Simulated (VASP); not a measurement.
# Cr (Im-3m) in VASP: single point with HSE06

Aim: the single point of Cr with HSE06.

Program: VASP 6.6.1. These are calculated values, not measurements. Logs are shortened: lines on timing, memory, paths and dates and some standing lists are left out, and cuts for length are marked.

## Step 1: The cell of the first run

Symmetry: Im-3m, No. 229, cubic system. The conventional cell has a = 2.812 Å, b = 2.812 Å, c = 2.812 Å, α = 90.00°, β = 90.00°, γ = 90.00°. Cr (site symmetry m-3m) has 14 Cr at 2.44 to 2.81 Å within 3.2 Å.

## Step 2: Single point, HSE06, collinear spin

Contents of POSCAR:

```
Cr
1.0
   -1.4062038085      1.4062038085      1.4062038085
    1.4062038085     -1.4062038085      1.4062038085
    1.4062038085      1.4062038085     -1.4062038085
Cr
1
Direct
    0.0000000000      0.0000000000      0.0000000000
```

Contents of INCAR.step1:

```
SYSTEM = Cr
ALGO = Normal
EDIFF = 1E-5
ENCUT = 520
GGA = PE
ISIF = 2
ISMEAR = 0
ISPIN = 2
KPAR = 4
LASPH = .True.
LCHARG = .False.
LMAXMIX = 4
LORBIT = 11
LREAL = .False.
LWAVE = .True.
MAGMOM = 0.07
NBANDS = 16
NELM = 150
PREC = Accurate
SIGMA = 0.05
```

Contents of INCAR.step2:

```
SYSTEM = Cr
ALGO = Normal
EDIFF = 1E-7
ENCUT = 520
GGA = PE
HFSCREEN = 0.2079
ISIF = 2
ISMEAR = 0
ISPIN = 2
ISTART = 1
KPAR = 4
LASPH = .True.
LCHARG = .False.
LHFCALC = .True.
LMAXMIX = 4
LORBIT = 11
LREAL = .False.
LWAVE = .False.
MAGMOM = 0.07
NBANDS = 16
NELM = 150
PREC = Accurate
PRECFOCK = Normal
SIGMA = 0.05
```

Contents of KPOINTS:

```
k-points
0
Gamma
  10 10 10
  0 0 0
```

Potentials or basis: VASP PAW PBE potentials, release 64 (Cr_pv).

The run is started by

```
$ cat potpaw_PBE.64/Cr_pv/POTCAR > POTCAR
$ cp INCAR.step1 INCAR
$ mpirun -np 4 vasp_std > vasp.out
$ cp INCAR.step2 INCAR
$ mpirun -np 4 vasp_std > vasp.out
```

OUTCAR:

```text
SYSTEM = Cr
   EDIFF = 1E-7
   ENCUT = 520
   GGA = PE
   HFSCREEN = 0.2079
   ISIF = 2
   ISMEAR = 0
   ISPIN = 2
   ISTART = 1
   LASPH = .True.
   LHFCALC = .True.
   LORBIT = 11
   LREAL = .False.
   NELM = 150
   PREC = Accurate
   PRECFOCK = Normal

 ion  position               nearest neighbor table
   1  0.000  0.000  0.000-

  LATTYP: Found a body centered cubic cell.
 ALAT       =     2.8124076170

  Lattice vectors:

 A1 = (  -1.4062038085,   1.4062038085,   1.4062038085)
 A2 = (   1.4062038085,  -1.4062038085,   1.4062038085)
 A3 = (   1.4062038085,   1.4062038085,  -1.4062038085)

Analysis of symmetry for initial positions (statically):
=====================================================================
 Subroutine PRICEL returns:
 Original cell was already a primitive cell.

 Routine SETGRP: Setting up the symmetry group for a
 body centered cubic supercell.

 Subroutine GETGRP returns: Found 48 space group operations
 (whereof 48 operations were pure point group operations)
 out of a pool of 48 trial point group operations.

The static configuration has the point symmetry O_h .

Analysis of symmetry for dynamics (positions and initial velocities):
=====================================================================
 Subroutine PRICEL returns:
 Original cell was already a primitive cell.

 Routine SETGRP: Setting up the symmetry group for a
 body centered cubic supercell.

 Subroutine GETGRP returns: Found 48 space group operations
 (whereof 48 operations were pure point group operations)
 out of a pool of 48 trial point group operations.

The dynamic configuration has the point symmetry O_h .

Analysis of structural, dynamic, and magnetic symmetry:
=====================================================================
 Subroutine PRICEL returns:
 Original cell was already a primitive cell.

 Routine SETGRP: Setting up the symmetry group for a
 body centered cubic supercell.

 Subroutine GETGRP returns: Found 48 space group operations
 (whereof 48 operations were pure point group operations)
 out of a pool of 48 trial point group operations.

The overall configuration has the point symmetry O_h .

 Subroutine INISYM returns: Found 48 space group operations
 (whereof 48 operations are pure point group operations),
 and found     1 'primitive' translations

----------------------------------------------------------------------------------------

                                     Primitive cell

  volume of cell :      11.1226

  direct lattice vectors                    reciprocal lattice vectors
    -1.406203808  1.406203808  1.406203808     0.000000000  0.355567235  0.355567235
     1.406203808 -1.406203808  1.406203808     0.355567235  0.000000000  0.355567235
     1.406203808  1.406203808 -1.406203808     0.355567235  0.355567235  0.000000000

  length of vectors
     2.435616442  2.435616442  2.435616442     0.502848006  0.502848006  0.502848006

  position of ions in fractional coordinates (direct lattice)
     0.000000000  0.000000000  0.000000000

  ion indices of the primitive-cell ions
   primitive index   ion index
                 1           1

----------------------------------------------------------------------------------------

 KPOINTS: k-points

Automatic generation of k-mesh.
 Grid dimensions read from file:
 generate k-points for:   10   10   10

 Generating k-lattice:

  Cartesian coordinates                     Fractional coordinates (reciprocal lattice)
     0.000000000  0.035556723  0.035556723     0.100000000  0.000000000  0.000000000
     0.035556723  0.000000000  0.035556723     0.000000000  0.100000000  0.000000000
     0.035556723  0.035556723  0.000000000     0.000000000  0.000000000  0.100000000

  Length of vectors
     0.050284801  0.050284801  0.050284801

  Shift w.r.t. Gamma in fractional coordinates (k-lattice)
     0.000000000  0.000000000  0.000000000

 Subroutine IBZKPT returns following result:
 ===========================================

 Found     47 irreducible k-points:

 Following reciprocal coordinates:
            Coordinates               Weight
  0.000000  0.000000  0.000000      1.000000
  0.100000  0.000000  0.000000     12.000000
  0.200000  0.000000  0.000000     12.000000
  0.300000  0.000000  0.000000     12.000000
  0.400000  0.000000  0.000000     12.000000
  0.500000  0.000000  0.000000      6.000000
[... 16 lines left out ...]
  0.300000  0.300000  0.100000      8.000000
 -0.300000  0.300000  0.100000     24.000000
 [... further k-points ...]
   k-points           NKPTS =     47   k-points in BZ     NKDIM =   1000   number of bands    NBANDS=     16
   number of dos      NEDOS =    301   number of ions     NIONS =      1
   total plane-waves  NPLWV =   5832
   dimension x,y,z NGX =    18 NGY =   18 NGZ =   18
   dimension x,y,z NGXF=    36 NGYF=   36 NGZF=   36
   ions per type =               1
   NGX,Y,Z   is equivalent  to a cutoff of  12.29, 12.29, 12.29 a.u.
   NGXF,Y,Z  is equivalent  to a cutoff of  24.57, 24.57, 24.57 a.u.
 SYSTEM =  Cr
   PREC   = accura    normal or accurate (medium, high low for compatibility)
   ISTART =      1    job   : 0-new  1-cont  2-samecut
   ICHARG =      0    charge: 1-file 2-atom 10-const
   ISPIN  =      2    spin polarized calculation?
   LNONCOLLINEAR =      F non collinear calculations
   LSORBIT =      F    spin-orbit coupling
   LASPH  =      T    aspherical Exc in radial PAW
   ENCUT  =  520.0 eV  38.22 Ry    6.18 a.u.   4.53  4.53  4.53*2*pi/ulx,y,z
   NELM   =    150;   NELMIN=  2; NELMDL=  0     # of ELM steps
   EDIFF  = 0.1E-06   stopping-criterion for ELM
   LREAL  =      F    real-space projection
   EDIFFG = 0.1E-05   stopping-criterion for IOM
   NSW    =      0    number of steps for IOM
   IBRION =     -1    ionic relax: 0-MD 1-quasi-New 2-CG
   NFREE  =      0    steps in history (QN), initial steepest desc. (CG)
   ISIF   =      2    stress and relaxation
   ISYM   =      3    0-nonsym 1-usesym 2-fastsym
   POTIM  = 0.5000    time-step for ionic-motion
   TEBEG  =    0.0;   TEEND  =   0.0 temperature during run
   PSTRESS=    0.0 pullay stress
   NELECT =      12.0000    total number of electrons
   NUPDOWN=      -1.0000    fix difference up-down
   EMIN   =  10.00;   EMAX   =-10.00  energy-range for DOS
   EFERMI =   0.00;   METHOD = LEGACY
   ISMEAR =     0;   SIGMA  =   0.05  broadening in eV -4-tet -1-fermi 0-gaus
   EFERMI_NEDOS =   21; number of points for ismear=-14 and -15
   IALGO  =     38    algorithm
   IMIX   =      1    mixing-type and parameters
     AMIX     =   0.40;   BMIX     =  1.00
     AMIX_MAG =   1.60;   BMIX_MAG =  1.00
  volume/ion in A,a.u.               =      11.12        75.06
  Fermi-wavevector in a.u.,A,eV,Ry     =   1.679063  3.172969 38.358258  2.819252
  Thomas-Fermi vector in A             =   2.763041
   LORBIT       =     11    0 simple, 1 ext, 2 COOP (PROOUT), +10 PAW based schemes
   GGA     = PE    functional components
   LHFCALC =     T    Hartree Fock is set to
   PRECFOCK=normal    Normal, Fast or Accurate (Low or Medium for compatibility)
   ENCUT4O =  -1.0   cutoff for four orbital integrals eV
   NKREDX  =     1    reduce k-point grid by
   NKREDY  =     1    reduce k-point grid by
   NKREDZ  =     1    reduce k-point grid by
   AEXX    =    0.2500 exact exchange contribution
   HFSCREEN=    0.2079 screening length (either q_TF or 0.3 A-1)
   HFSCREENC=   0.2079 screening length for correlation (either q_TF or 0.3 A-1)
   ENCUTFOCK=  -1.0 apply spherical cutoff to Coloumb kernel
   IVDW    =     0    specifies the selected vdW correction
   LEPSILON=     F    determine dielectric tensor
   LRPA    =     F    only Hartree local field effects (RPA)
 spin polarized calculation
 Gauss-broadening in eV      SIGMA  =   0.05
  energy-cutoff  :      520.00
  volume of cell :       11.12
 maximum number of plane-waves:       321
  NGX = 14; NGY = 14; NGZ = 14

 number of electron      12.0000013 magnetization       0.0007148

 Free energy of the ion-electron system (eV)
  ---------------------------------------------------
  ext. energy  EPLUGINS =         0.00000000
  ---------------------------------------------------
  free energy    TOTEN  =       -11.67081483 eV

  energy without entropy =      -11.66982687  energy(sigma->0) =      -11.67032085

 E-fermi :  11.2527     XC(G=0): -11.3000

 val. band max:       11.2311207322   @ k =  -0.2000   0.2000   0.1000
 cond. band min:      11.2979656201   @ k =  -0.3000   0.3000   0.3000
 fundamental gap:      0.0668448879
 Fermi energy:        11.2527002141

 spin component 1

 k-point     1 :       0.0000    0.0000    0.0000
  band No.  band energies     occupation
      1     -35.0614      1.00000
      2     -35.0614      1.00000
      3     -35.0614      1.00000
      4       2.0992      1.00000
      5       9.7755      1.00000
      6       9.7755      1.00000
[... 8 lines left out ...]
     15      43.4571      0.00000
     16      48.5777      0.00000

 k-point     2 :       0.1000    0.0000    0.0000
  band No.  band energies     occupation
      1     -35.1760      1.00000
      2     -35.0952      1.00000
      3     -35.0605      1.00000
      4       2.5998      1.00000
      5       9.5719      1.00000
      6       9.7568      1.00000
[... 8 lines left out ...]
     15      44.1503      0.00000
     16      45.2207      0.00000

 k-point     3 :       0.2000    0.0000    0.0000
  band No.  band energies     occupation
      1     -35.4703      1.00000
      2     -35.1829      1.00000
      3     -35.0581      1.00000
      4       3.9271      1.00000
      5       9.0621      1.00000
      6       9.6277      1.00000
[... 8 lines left out ...]
     15      42.2766      0.00000
     16      42.9345      0.00000
[... 362 lines left out ...]
 k-point    23 :       0.3000    0.3000    0.1000
  band No.  band energies     occupation
      1     -35.7727      1.00000
      2     -35.7727      1.00000
      3     -35.2884      1.00000
      4       7.3745      1.00000
      5       8.5110      1.00000
      6       8.5110      1.00000
[... 8 lines left out ...]
     15      44.2047      0.00000
     16      52.2602      0.00000

 k-point    24 :      -0.3000    0.3000    0.1000
  band No.  band energies     occupation
      1     -35.8050      1.00000
      2     -35.3270      1.00000
      3     -35.1385      1.00000
      4       5.7525      1.00000
      5       8.8918      1.00000
      6       9.6206      1.00000
[... 8 lines left out ...]
     15      41.1098      0.00000
     16      43.7207      0.00000

 [... further k-points ...]

 spin component 2

 k-point     1 :       0.0000    0.0000    0.0000
  band No.  band energies     occupation
      1     -35.0604      1.00000
      2     -35.0604      1.00000
      3     -35.0604      1.00000
      4       2.0993      1.00000
      5       9.7782      1.00000
      6       9.7782      1.00000
[... 8 lines left out ...]
     15      43.4569      0.00000
     16      48.5784      0.00000

 k-point     2 :       0.1000    0.0000    0.0000
  band No.  band energies     occupation
      1     -35.1750      1.00000
      2     -35.0942      1.00000
      3     -35.0595      1.00000
      4       2.5999      1.00000
      5       9.5744      1.00000
      6       9.7593      1.00000
[... 8 lines left out ...]
     15      44.1503      0.00000
     16      45.2213      0.00000

 k-point     3 :       0.2000    0.0000    0.0000
  band No.  band energies     occupation
      1     -35.4693      1.00000
      2     -35.1819      1.00000
      3     -35.0571      1.00000
      4       3.9273      1.00000
      5       9.0644      1.00000
      6       9.6296      1.00000
[... 8 lines left out ...]
     15      42.2766      0.00000
     16      42.9348      0.00000
[... 362 lines left out ...]
 k-point    23 :       0.3000    0.3000    0.1000
  band No.  band energies     occupation
      1     -35.7717      1.00000
      2     -35.7717      1.00000
      3     -35.2874      1.00000
      4       7.3758      1.00000
      5       8.5120      1.00000
      6       8.5120      1.00000
[... 8 lines left out ...]
     15      44.2048      0.00000
     16      52.2606      0.00000

 k-point    24 :      -0.3000    0.3000    0.1000
  band No.  band energies     occupation
      1     -35.8040      1.00000
      2     -35.3260      1.00000
      3     -35.1375      1.00000
      4       5.7529      1.00000
      5       8.8938      1.00000
      6       9.6214      1.00000
[... 8 lines left out ...]
     15      41.1102      0.00000
     16      43.7209      0.00000

 [... further k-points ...]

------------------------ aborting loop because EDIFF is reached ----------------------------------------

  FORCE on cell =-STRESS in cart. coord.  units (eV):
  Direction    XX          YY          ZZ          XY          YZ          ZX
  --------------------------------------------------------------------------------------
  -------------------------------------------------------------------------------------
  Total        0.0091402      0.0091402      0.0091402      0.0000000      0.0000000     -0.0000000
  in kB        1.3166200      1.3166200      1.3166200      0.0000000      0.0000000     -0.0000000
  external PRESSURE =       1.3166200 kB  Pullay stress =       0.0000000 kB

 VOLUME and BASIS-vectors are now :
 -----------------------------------------------------------------------------
  energy-cutoff  :      520.00
  volume of cell :       11.12
      direct lattice vectors                 reciprocal lattice vectors
    -1.406203808  1.406203808  1.406203808     0.000000000  0.355567235  0.355567235
     1.406203808 -1.406203808  1.406203808     0.355567235  0.000000000  0.355567235
     1.406203808  1.406203808 -1.406203808     0.355567235  0.355567235  0.000000000

 POSITION                                       TOTAL-FORCE (eV/Angst)
 -----------------------------------------------------------------------------------
      0.00000      0.00000      0.00000         0.000000      0.000000     -0.000000
 -----------------------------------------------------------------------------------
    total drift:                                0.000013     -0.000002     -0.000035

  FREE ENERGIE OF THE ION-ELECTRON SYSTEM (eV)
  ---------------------------------------------------
  free  energy   TOTEN  =       -11.6708148298 eV

  energy  without entropy=      -11.6698268658  energy(sigma->0) =      -11.67032085

 total charge

# of ion       s       p       d       tot
------------------------------------------
    1        0.519   6.483   4.184  11.186

 magnetization (x)

# of ion       s       p       d       tot
------------------------------------------
    1       -0.000   0.000   0.001   0.001
```

Wall time 29 min (4 MPI ranks of Intel Xeon 6975P-C (Granite Rapids), shared host); peak memory 0.23 GiB.

Results:

| Property | Result |
| --- | --- |
| Free energy | -11.6708 eV |
| Pressure | 0.1 GPa |
| Band gap on the k mesh | zero (filled and empty bands overlap) |
| Net moment | 0.00 μB per cell |
| Valence electrons inside the program's atomic spheres | Cr 11.19 |

Levels at points of the mesh, in eV from the Fermi level:
Spin up:
| k point | band 2 | band 3 | band 4 | band 5 | band 6 | band 7 | band 8 | band 9 | band 10 | band 11 |
| --- | --- | --- | --- | --- | --- | --- | --- | --- | --- | --- |
| (0.00, 0.00, 0.00) | -46.31 | -46.31 | -9.15 | -1.48 | -1.48 | -1.48 | 2.38 | 2.38 | 9.44 | 23.96 |
| (0.50, 0.00, 0.00) | -46.66 | -46.31 | -5.46 | -3.39 | 1.09 | 2.13 | 2.63 | 3.51 | 9.36 | 11.64 |
| (0.50, 0.50, 0.50) | -47.07 | -47.07 | -5.04 | -5.04 | 3.10 | 3.10 | 3.10 | 9.42 | 11.95 | 11.95 |
Spin down:
```tsv
k point	band 3	band 4	band 5	band 6	band 7	band 8	band 9	band 10
(0.00, 0.00, 0.00)	-46.31	-9.15	-1.47	-1.47	-1.47	2.38	2.38	9.44
(0.50, 0.00, 0.00)	-46.30	-5.46	-3.39	1.09	2.14	2.63	3.51	9.36
(0.50, 0.50, 0.50)	-47.07	-5.04	-5.04	3.10	3.10	3.10	9.42	11.95
```

Caveat: the PAW data sets were made with another functional, which shifts forces and pressure a little.

The gap in the log of VASP goes by the Fermi energy; the results here count the filled bands.